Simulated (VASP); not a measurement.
# InGa3As4 (P-43m) in VASP: relaxation of cell and atoms with PBEsol

Aim: the relaxation of cell and atoms of InGa3As4 with PBEsol.

All numbers are computed with VASP 6.6.1; they aren't measurements. Logs are shortened: lines on timing, memory, paths and dates and some standing lists are left out, and cuts for length are marked.

**1. The cell of the first run**

The structure is cubic, space group P-43m (No. 215). The conventional cell has a = 5.749 Å, b = 5.749 Å, c = 5.749 Å, α = 90.00°, β = 90.00°, γ = 90.00°. In (site symmetry -43m) has 4 As at 2.49 Å within 3.3 Å. Within 3.3 Å of Ga (site symmetry -42m) lie 4 As at 2.49 Å. Within 3.3 Å of As (site symmetry 3m) lie 1 In at 2.49 Å and 3 Ga at 2.49 Å.

**2. Relaxation of cell and atoms, PBEsol**

Contents of INCAR:

```
  PREC = Accurate
  ENCUT = 510
  EDIFF = 1E-7
  ISMEAR = 0
  SIGMA = 0.1
  LREAL = F
  LASPH = T
  NELM = 120
  ALGO = Normal
  ISIF = 3
  LWAVE = F
  LCHARG = F
  GGA = PS
  IBRION = 2
  NSW = 100
  EDIFFG = -0.05
  GGA_COMPAT = F
  NELMIN = 4
```

Contents of KPOINTS:

```
Automatic mesh
0
Gamma
  4 4 4
```

Contents of POSCAR:

```
InGa3As4
1.0
    5.7492750000      0.0000000000      0.0000000000
    0.0000000000     -5.7492750000      0.0000000000
    0.0000000000      0.0000000000     -5.7492750000
In Ga As
1 3 4
Direct
    0.0000000000      0.5000000000      0.5000000000
    0.5000000000      0.0000000000      0.5000000000
    0.5000000000      0.5000000000      0.0000000000
    0.0000000000      0.0000000000      0.0000000000
    0.2500000000      0.2500000000      0.2500000000
    0.7500000000      0.7500000000      0.2500000000
    0.7500000000      0.2500000000      0.7500000000
    0.2500000000      0.7500000000      0.7500000000
```

Potentials or basis: VASP PAW PBE potentials, release 64 (In_d, Ga_d, As_d).

The run is started by

```bash
cat potpaw_PBE.64/In_d/POTCAR potpaw_PBE.64/Ga_d/POTCAR potpaw_PBE.64/As_d/POTCAR > POTCAR
mpirun -np 1 vasp_std > vasp.out
```

OUTCAR:

```text
PREC = Accurate
   ENCUT = 510
   EDIFF = 1E-7
   ISMEAR = 0
   LREAL = F
   LASPH = T
   NELM = 120
   ISIF = 3
   GGA = PS
   IBRION = 2
   NSW = 100
   EDIFFG = -0.05
   NELMIN = 4

 ion  position               nearest neighbor table
   1  0.000  0.500  0.500-   5 2.49   6 2.49   7 2.49   8 2.49
   2  0.500  0.000  0.500-   5 2.49   6 2.49   7 2.49   8 2.49
   3  0.500  0.500  0.000-   5 2.49   6 2.49   7 2.49   8 2.49
   4  0.000  0.000  0.000-   5 2.49   6 2.49   7 2.49   8 2.49
   5  0.250  0.250  0.250-   1 2.49   2 2.49   3 2.49   4 2.49
   6  0.750  0.750  0.250-   1 2.49   2 2.49   3 2.49   4 2.49
   7  0.750  0.250  0.750-   1 2.49   2 2.49   3 2.49   4 2.49
   8  0.250  0.750  0.750-   1 2.49   2 2.49   3 2.49   4 2.49

  LATTYP: Found a simple cubic cell.
 ALAT       =     5.7492750000

  Lattice vectors:

 A1 = (   5.7492750000,   0.0000000000,   0.0000000000)
 A2 = (   0.0000000000,  -5.7492750000,   0.0000000000)
 A3 = (   0.0000000000,   0.0000000000,  -5.7492750000)

Analysis of symmetry for initial positions (statically):
=====================================================================
 Subroutine PRICEL returns:
 Original cell was already a primitive cell.

 Routine SETGRP: Setting up the symmetry group for a
 simple cubic supercell.

 Subroutine GETGRP returns: Found 24 space group operations
 (whereof  8 operations were pure point group operations)
 out of a pool of 48 trial point group operations.

The static configuration has the point symmetry D_2d.
 The point group associated with its full space group is T_d .

Analysis of symmetry for dynamics (positions and initial velocities):
=====================================================================
 Subroutine PRICEL returns:
 Original cell was already a primitive cell.

 Routine SETGRP: Setting up the symmetry group for a
 simple cubic supercell.

 Subroutine GETGRP returns: Found 24 space group operations
 (whereof  8 operations were pure point group operations)
 out of a pool of 48 trial point group operations.

The dynamic configuration has the point symmetry D_2d.
 The point group associated with its full space group is T_d .

 Subroutine INISYM returns: Found 24 space group operations
 (whereof  8 operations are pure point group operations),
 and found     1 'primitive' translations

----------------------------------------------------------------------------------------

                                     Primitive cell

  volume of cell :     190.0375

  direct lattice vectors                    reciprocal lattice vectors
     5.749275000  0.000000000  0.000000000     0.173934974  0.000000000  0.000000000
     0.000000000 -5.749275000  0.000000000     0.000000000 -0.173934974  0.000000000
     0.000000000  0.000000000 -5.749275000     0.000000000  0.000000000 -0.173934974

  length of vectors
     5.749275000  5.749275000  5.749275000     0.173934974  0.173934974  0.173934974

  position of ions in fractional coordinates (direct lattice)
     0.000000000  0.500000000  0.500000000
     0.500000000  0.000000000  0.500000000
     0.500000000  0.500000000  0.000000000
     0.000000000  0.000000000  0.000000000
     0.250000000  0.250000000  0.250000000
     0.750000000  0.750000000  0.250000000
     0.750000000  0.250000000  0.750000000
     0.250000000  0.750000000  0.750000000

  ion indices of the primitive-cell ions
   primitive index   ion index
                 1           1
                 2           2
                 3           3
                 4           4
                 5           5
                 6           6
                 7           7
                 8           8

----------------------------------------------------------------------------------------

 KPOINTS: Automatic mesh

Automatic generation of k-mesh.
 Grid dimensions read from file:
 generate k-points for:    4    4    4

 Generating k-lattice:

  Cartesian coordinates                     Fractional coordinates (reciprocal lattice)
     0.043483744  0.000000000  0.000000000     0.250000000  0.000000000  0.000000000
     0.000000000 -0.043483744  0.000000000     0.000000000  0.250000000  0.000000000
     0.000000000  0.000000000 -0.043483744     0.000000000  0.000000000  0.250000000

  Length of vectors
     0.043483744  0.043483744  0.043483744

  Shift w.r.t. Gamma in fractional coordinates (k-lattice)
     0.000000000  0.000000000  0.000000000

 Subroutine IBZKPT returns following result:
 ===========================================

 Found     10 irreducible k-points:

 Following reciprocal coordinates:
            Coordinates               Weight
  0.000000  0.000000  0.000000      1.000000
  0.250000  0.000000  0.000000      6.000000
  0.500000  0.000000  0.000000      3.000000
  0.250000  0.250000  0.000000     12.000000
  0.500000  0.250000  0.000000     12.000000
  0.500000  0.500000  0.000000      3.000000
  0.250000  0.250000  0.250000      8.000000
  0.500000  0.250000  0.250000     12.000000
  0.500000  0.500000  0.250000      6.000000
  0.500000  0.500000  0.500000      1.000000
   k-points           NKPTS =     10   k-points in BZ     NKDIM =     10   number of bands    NBANDS=     67
   number of dos      NEDOS =    301   number of ions     NIONS =      8
   total plane-waves  NPLWV =  74088
   dimension x,y,z NGX =    42 NGY =   42 NGZ =   42
   dimension x,y,z NGXF=    84 NGYF=   84 NGZF=   84
   ions per type =               1   3   4
   NGX,Y,Z   is equivalent  to a cutoff of  12.14, 12.14, 12.14 a.u.
   NGXF,Y,Z  is equivalent  to a cutoff of  24.29, 24.29, 24.29 a.u.
 SYSTEM =  unknown system
   PREC   = accura    normal or accurate (medium, high low for compatibility)
   ISTART =      0    job   : 0-new  1-cont  2-samecut
   ICHARG =      2    charge: 1-file 2-atom 10-const
   ISPIN  =      1    spin polarized calculation?
   LNONCOLLINEAR =      F non collinear calculations
   LSORBIT =      F    spin-orbit coupling
   LASPH  =      T    aspherical Exc in radial PAW
   ENCUT  =  510.0 eV  37.48 Ry    6.12 a.u.  10.59 10.59 10.59*2*pi/ulx,y,z
   NELM   =    120;   NELMIN=  4; NELMDL= -5     # of ELM steps
   EDIFF  = 0.1E-06   stopping-criterion for ELM
   LREAL  =      F    real-space projection
   EDIFFG = -.5E-01   stopping-criterion for IOM
   NSW    =    100    number of steps for IOM
   IBRION =      2    ionic relax: 0-MD 1-quasi-New 2-CG
   NFREE  =      1    steps in history (QN), initial steepest desc. (CG)
   ISIF   =      3    stress and relaxation
   ISYM   =      2    0-nonsym 1-usesym 2-fastsym
   POTIM  = 0.5000    time-step for ionic-motion
   TEBEG  =    0.0;   TEEND  =   0.0 temperature during run
   PSTRESS=    0.0 pullay stress
   NELECT =     112.0000    total number of electrons
   NUPDOWN=      -1.0000    fix difference up-down
   EMIN   =  10.00;   EMAX   =-10.00  energy-range for DOS
   EFERMI =   0.00;   METHOD = LEGACY
   ISMEAR =     0;   SIGMA  =   0.10  broadening in eV -4-tet -1-fermi 0-gaus
   EFERMI_NEDOS =   21; number of points for ismear=-14 and -15
   IALGO  =     38    algorithm
   IMIX   =      4    mixing-type and parameters
     AMIX     =   0.40;   BMIX     =  1.00
     AMIX_MAG =   1.60;   BMIX_MAG =  1.00
  volume/ion in A,a.u.               =      23.75       160.30
  Fermi-wavevector in a.u.,A,eV,Ry     =   1.372570  2.593781 25.632665  1.883948
  Thomas-Fermi vector in A             =   2.498165
   LORBIT       =      0    0 simple, 1 ext, 2 COOP (PROOUT), +10 PAW based schemes
   GGA     = PS    functional components
   LHFCALC =     F    Hartree Fock is set to
   AEXX    =    0.0000 exact exchange contribution
   IVDW    =     0    specifies the selected vdW correction
   LEPSILON=     F    determine dielectric tensor
   LRPA    =     F    only Hartree local field effects (RPA)
 conjugate gradient relaxation of ions
 non-spin polarized calculation
 Gauss-broadening in eV      SIGMA  =   0.10
  energy-cutoff  :      510.00
  volume of cell :      190.04
 maximum number of plane-waves:      4993
   NGX = 21   NGY = 21   NGZ = 21

--------------------------------------- Ionic step        1  -------------------------------------------

 number of electron     111.9999994 magnetization

 Free energy of the ion-electron system (eV)
  ---------------------------------------------------
  ext. energy  EPLUGINS =         0.00000000
  ---------------------------------------------------
  free energy    TOTEN  =       -35.42908866 eV

  energy without entropy =      -35.42767508  energy(sigma->0) =      -35.42838187

------------------------ aborting loop because EDIFF is reached ----------------------------------------

  FORCE on cell =-STRESS in cart. coord.  units (eV):
  Direction    XX          YY          ZZ          XY          YZ          ZX
  --------------------------------------------------------------------------------------
  -------------------------------------------------------------------------------------
  Total        1.5730267      1.5730267      1.5730267     -0.0000000      0.0000000     -0.0000000
  in kB       13.2619512     13.2619512     13.2619512     -0.0000000      0.0000000     -0.0000000
  external PRESSURE =      13.2619512 kB  Pullay stress =       0.0000000 kB
[... 111 lines left out ...]
  energy  without entropy=      -35.6607505701  energy(sigma->0) =      -35.66208305

--------------------------------------- Ionic step        4  -------------------------------------------

 number of electron     112.0000029 magnetization

 Free energy of the ion-electron system (eV)
  ---------------------------------------------------
  ext. energy  EPLUGINS =         0.00000000
  ---------------------------------------------------
  free energy    TOTEN  =       -35.68783690 eV

  energy without entropy =      -35.68560341  energy(sigma->0) =      -35.68672016

 E-fermi :   3.2636     XC(G=0):  -9.9612

 val. band max:        3.1833764673   @ k =   0.0000   0.0000   0.0000
 cond. band min:       3.2843780173   @ k =   0.0000   0.0000   0.0000
 fundamental gap:      0.1010015500
 Fermi energy:         3.2636310716

 k-point     1 :       0.0000    0.0000    0.0000
  band No.  band energies     occupation
      1     -31.8549      2.00000
      2     -31.8549      2.00000
      3     -31.8538      2.00000
      4     -31.8538      2.00000
      5     -31.8538      2.00000
      6     -31.8527      2.00000
[... 724 lines left out ...]
  FREE ENERGIE OF THE ION-ELECTRON SYSTEM (eV)
  ---------------------------------------------------
  free  energy   TOTEN  =       -35.6878369045 eV

  energy  without entropy=      -35.6856034128  energy(sigma->0) =      -35.68672016

 reached required accuracy - stopping structural energy minimisation
```

Wall time 7.7 min (1 thread of Intel Xeon Platinum 8488C (Sapphire Rapids), shared host); peak memory 0.33 GiB.

Results:

- Free energy: -35.6878 eV
- Relaxed volume: 23.92 Å³/atom
- Relaxed cell: a = 5.762 Å, b = 5.762 Å, c = 5.762 Å, α = 90.00°, β = 90.00°, γ = 90.00°
- Space group after relaxing (to 0.1 Å): P-43m (No. 215)
- Energy gained by relaxing: 32.3 meV/atom
- Ionic steps: 4
- Pressure after relaxing: 0.2 GPa
- Band gap on the k mesh: 0.10 eV

Step by step:
```csv
step,energy change (eV),largest force (eV/Å),pressure (GPa),volume (Å³)
1,0.0000,1.3871,1.33,190.04
2,-0.2290,0.3390,-0.97,195.50
3,-0.2343,0.1738,-1.32,196.53
4,-0.2587,0.0204,0.19,191.33
```

Final structure:
```yaml
crystal:
  lattice:
    - [5.76229, 0.00000, 0.00000]
    - [0.00000, -5.76229, 0.00000]
    - [0.00000, 0.00000, -5.76229]
  atoms:
    - { symbol: In, position: [0.00000, 0.50000, 0.50000] }
    - { symbol: Ga, position: [0.50000, 0.00000, 0.50000] }
    - { symbol: Ga, position: [0.50000, 0.50000, 0.00000] }
    - { symbol: Ga, position: [0.00000, 0.00000, 0.00000] }
    - { symbol: As, position: [0.25971, 0.24029, 0.24029] }
    - { symbol: As, position: [0.74029, 0.75971, 0.24029] }
    - { symbol: As, position: [0.74029, 0.24029, 0.75971] }
    - { symbol: As, position: [0.25971, 0.75971, 0.75971] }
```

Caveat: semilocal functionals underestimate gaps, and a narrow one can read as zero; the PAW data sets were made with another functional, which shifts forces and pressure a little; spin-orbit coupling is left out, which moves the levels of the heavy elements.
